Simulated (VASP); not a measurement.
# Ga2O3 (C2/m) in VASP: notebook, part 2 of 2

VASP 6.6.1.

## (3) Single point, r2SCAN (the distance across one plane changed)

POSCAR reads:

```
Ga2O3
1.0
    0.0000000000      3.0390611527      0.0000000000
   -6.1278415757      1.5195305764     -0.0025325578
   -2.7771838191      0.0000000000     12.2799544058
Ga O
8 12
Direct
    0.0739930344      0.8520139311      0.8243232499
    0.0832018834      0.8335962332      0.3650362116
    0.8983804187      0.2032391626      0.5535378650
    0.9075892677      0.1848214647      0.0942508267
    0.6466230583      0.7067538835      0.6037220910
    0.6558319072      0.6883361856      0.1444350527
    0.3257503949      0.3484992102      0.7741390239
    0.3349592438      0.3300815123      0.3148519856
    0.1540002650      0.6919994699      0.5094217701
    0.1632091140      0.6735817720      0.0501347318
    0.8183731881      0.3632536238      0.8684393448
    0.8275820371      0.3448359259      0.4091523065
    0.1589437344      0.6821125312      0.7181066870
    0.1681525833      0.6636948333      0.2588196487
    0.8134297188      0.3731405625      0.6597544279
    0.8226385677      0.3547228646      0.2004673896
    0.4847166427      0.0305667145      0.5769735369
    0.4939254917      0.0121490166      0.1176864986
    0.4876568104      1.0246863792      0.8008875780
    0.4968656594      1.0062686813      0.3416005397
```

INCAR.step1 reads:

```
PREC = Accurate ; ENCUT = 520
ISMEAR = 0 ; SIGMA = 0.05
LREAL = Auto ; LASPH = True
NELM = 80 ; ISYM = 0
NBANDS = 104 ; GGA = PE
ALGO = Normal ; EDIFF = 1E-4
LWAVE = True ; LCHARG = False
KPAR = 4
```

INCAR.step2 reads:

```
PREC = Accurate ; ENCUT = 520
EDIFF = 1E-7 ; ISMEAR = 0
SIGMA = 0.05 ; LREAL = Auto
LASPH = True ; NELM = 80
ALGO = Normal ; ISIF = 2
LWAVE = False ; LCHARG = False
METAGGA = R2SCAN ; LMIXTAU = True
ISYM = 0 ; NBANDS = 104
ISTART = 1 ; KPAR = 4
```

KPOINTS reads:

```
Automatic mesh
0
Gamma
  8 4 2
```

Potentials or basis: VASP PAW PBE potentials, release 64 (Ga_d, O).

Started as:

```bash
cat potpaw_PBE.64/Ga_d/POTCAR potpaw_PBE.64/O/POTCAR > POTCAR
cp INCAR.step1 INCAR
mpirun -np 4 vasp_std > vasp.out
cp INCAR.step2 INCAR
mpirun -np 4 vasp_std > vasp.out
```

OUTCAR:

```text
PREC = Accurate
   ENCUT = 520
   EDIFF = 1E-7
   ISMEAR = 0
   LREAL = Auto
   LASPH = True
   NELM = 80
   ISIF = 2
   METAGGA = R2SCAN
   ISYM = 0
   ISTART = 1

 ion  position               nearest neighbor table
   1  0.074  0.852  0.824-  19 1.84  19 1.84  13 1.87
   2  0.083  0.834  0.365-   9 1.83  20 1.84  20 1.84  14 1.87
   3  0.898  0.203  0.554-  12 1.83  17 1.84  17 1.84  15 1.87
   4  0.908  0.185  0.094-  18 1.84  18 1.84  16 1.87
   5  0.647  0.707  0.604-  17 1.94   9 1.94   9 1.94  15 2.01  13 2.08  13 2.08
   6  0.656  0.688  0.144-  18 1.94  10 1.94  10 1.94  16 2.01  14 2.08  14 2.08
   7  0.326  0.348  0.774-  19 1.94  11 1.94  11 1.94  13 2.01  15 2.08  15 2.08
   8  0.335  0.330  0.315-  20 1.94  12 1.94  12 1.94  14 2.01  16 2.08  16 2.08
   9  0.154  0.692  0.509-   2 1.83   5 1.94   5 1.94
  10  0.163  0.674  0.050-   6 1.94   6 1.94
  11  0.818  0.363  0.868-   7 1.94   7 1.94
  12  0.828  0.345  0.409-   3 1.83   8 1.94   8 1.94
  13  0.159  0.682  0.718-   1 1.87   7 2.01   5 2.08   5 2.08
  14  0.168  0.664  0.259-   2 1.87   8 2.01   6 2.08   6 2.08
  15  0.813  0.373  0.660-   3 1.87   5 2.01   7 2.08   7 2.08
[... 217 lines left out ...]
  band No.  band energies     occupation
      1     -17.3546      2.00000
      2     -17.2277      2.00000
      3     -16.7863      2.00000
      4     -16.6340      2.00000
      5     -16.2996      2.00000
      6     -16.2603      2.00000
[... 2461 lines left out ...]
     99      11.0888      0.00000
    100      11.4948      0.00000

 [... further k-points ...]

 [bands above 100 left out]

------------------------ aborting loop because EDIFF is reached ----------------------------------------

  FORCE on cell =-STRESS in cart. coord.  units (eV):
  Direction    XX          YY          ZZ          XY          YZ          ZX
  --------------------------------------------------------------------------------------
  -------------------------------------------------------------------------------------
  Total        0.8005441     -0.6322920    -10.6499995     -0.0064282     -0.0040393     -0.4995288
  in kB        5.6080459     -4.4293902    -74.6063609     -0.0450316     -0.0282968     -3.4993450
  external PRESSURE =     -24.4759018 kB  Pullay stress =       0.0000000 kB

 VOLUME and BASIS-vectors are now :
 -----------------------------------------------------------------------------
  energy-cutoff  :      520.00
  volume of cell :      228.71
      direct lattice vectors                 reciprocal lattice vectors
     0.000000000  3.039061153  0.000000000     0.081587173  0.329048989  0.018451418
    -6.127841576  1.519530576 -0.002532558    -0.163174346  0.000000000 -0.036902837
    -2.777183819  0.000000000 12.279954406    -0.000033652  0.000000000  0.081425916

 POSITION                                       TOTAL-FORCE (eV/Angst)
 -----------------------------------------------------------------------------------
     -7.51030      1.51953     10.12049         0.225960      0.016528      0.674915
     -6.12192      1.51953      4.48052         0.151820     -0.006527      0.027748
     -2.78269      3.03906      6.79691        -0.145430     -0.012558      0.001171
     -1.39431      3.03906      1.15693        -0.263068      0.005276     -0.658529
     -6.00752      3.03906      7.41189         0.131061      0.003206      0.036390
     -4.61914      3.03906      1.77191         0.789308     -0.002645     -1.871309
[... 12 lines left out ...]
     -2.37549      1.51953      9.83480         1.338568     -0.000739      0.892241
     -0.98710      1.51953      4.19482        -0.086427      0.002526     -0.070927
 -----------------------------------------------------------------------------------
    total drift:                                0.013840     -0.023667      0.032958

  FREE ENERGIE OF THE ION-ELECTRON SYSTEM (eV)
  ---------------------------------------------------
  free  energy   TOTEN  =      -200.6947967384 eV

  energy  without entropy=     -200.6947967384  energy(sigma->0) =     -200.69479674
```

OSZICAR.step1:

```text
N       E                     dE             d eps       ncg     rms          rms(c)
DAV:   1     0.312456046198E+04    0.31246E+04   -0.71636E+04  8760   0.305E+03
DAV:   2     0.746406132144E+03   -0.23782E+04   -0.22011E+04  7496   0.968E+02
DAV:   3    -0.398838636659E+02   -0.78629E+03   -0.74435E+03  9400   0.331E+02
DAV:   4    -0.129466172935E+03   -0.89582E+02   -0.87691E+02  8872   0.122E+02
DAV:   5    -0.135521733708E+03   -0.60556E+01   -0.60088E+01 10368   0.328E+01    0.255E+01
DAV:   6    -0.115279773399E+03    0.20242E+02   -0.77562E+01 12896   0.766E+01    0.772E+00
DAV:   7    -0.115751893040E+03   -0.47212E+00   -0.94862E+00  8880   0.123E+01    0.517E+00
DAV:   8    -0.115598683535E+03    0.15321E+00   -0.10114E+00 11656   0.905E+00    0.145E+00
DAV:   9    -0.115594863701E+03    0.38198E-02   -0.24719E-01  8784   0.370E+00    0.611E-01
DAV:  10    -0.115591482242E+03    0.33815E-02   -0.75550E-02 12440   0.230E+00    0.262E-01
DAV:  11    -0.115593170581E+03   -0.16883E-02   -0.19028E-02  9392   0.104E+00    0.164E-01
DAV:  12    -0.115593541297E+03   -0.37072E-03   -0.49011E-03 10496   0.666E-01    0.400E-02
DAV:  13    -0.115593642752E+03   -0.10145E-03   -0.59416E-04  7576   0.273E-01    0.201E-02
DAV:  14    -0.115593677496E+03   -0.34744E-04   -0.22143E-04  5496   0.125E-01
   1 F= -.11559368E+03 E0= -.11559368E+03  d E =-.322270E-15
```

It took 26 min on 4 MPI ranks of Oxide Virtual Turin-like, shared host; peak memory 0.67 GiB.

What came out:

* Free energy: -200.6948 eV
* Pressure: -2.4 GPa
* Largest force: 2.031 eV/Å
* Band gap on the k mesh: 1.21 eV (least direct gap 1.29 eV)

Forces on the atoms (eV/Å):
```
Ga   0.226  0.017  0.675
Ga   0.152 -0.007  0.028
Ga  -0.145 -0.013  0.001
Ga  -0.263  0.005 -0.659
Ga   0.131  0.003  0.036
Ga   0.789 -0.003 -1.871
Ga  -0.796  0.006  1.835
Ga  -0.095 -0.008 -0.039
O    0.023 -0.002  0.108
O   -0.180  0.003 -0.650
O    0.175  0.000  0.653
O   -0.025  0.000 -0.113
O   -0.586 -0.002 -0.019
O   -0.159  0.002  0.377
O    0.161  0.001 -0.382
O    0.589 -0.003  0.021
O    0.097 -0.002  0.071
O   -1.346  0.001 -0.894
O    1.339 -0.001  0.892
O   -0.086  0.003 -0.071
```

Levels at points of the mesh, in eV from the valence-band top:
```csv
k point,band 84,band 85,band 86,band 87,band 88,band 89,band 90,band 91,band 92,band 93
"(0.00, 0.00, 0.00)",-0.63,-0.24,-0.15,-0.11,-0.07,1.21,2.50,3.84,4.90,6.29
"(0.50, 0.00, 0.00)",-1.24,-0.62,-0.59,-0.10,-0.07,3.67,3.70,5.67,6.44,6.81
"(0.00, 0.50, 0.00)",-0.67,-0.21,-0.18,-0.14,-0.12,2.69,2.77,4.71,4.82,5.56
"(0.50, 0.50, 0.00)",-1.24,-0.62,-0.59,-0.10,-0.07,3.67,3.70,5.67,6.44,6.81
"(0.00, 0.00, 0.50)",-1.10,-0.24,-0.16,-0.10,-0.06,1.71,2.29,3.53,5.29,6.28
"(0.50, 0.00, 0.50)",-1.24,-0.72,-0.61,-0.10,-0.07,3.74,3.74,5.82,6.11,6.98
"(0.00, 0.50, 0.50)",-0.67,-0.21,-0.19,-0.15,-0.12,2.73,2.77,4.73,4.82,5.68
"(0.50, 0.50, 0.50)",-1.24,-0.72,-0.61,-0.10,-0.07,3.74,3.74,5.82,6.11,6.98
```

Caveat: the cell differs from its parent crystal (the distance across one plane changed); the stress differs along the axes, from -7 to 1 GPa; the PAW data sets were made with another functional, which shifts forces and pressure a little. A k mesh can miss the band edges.
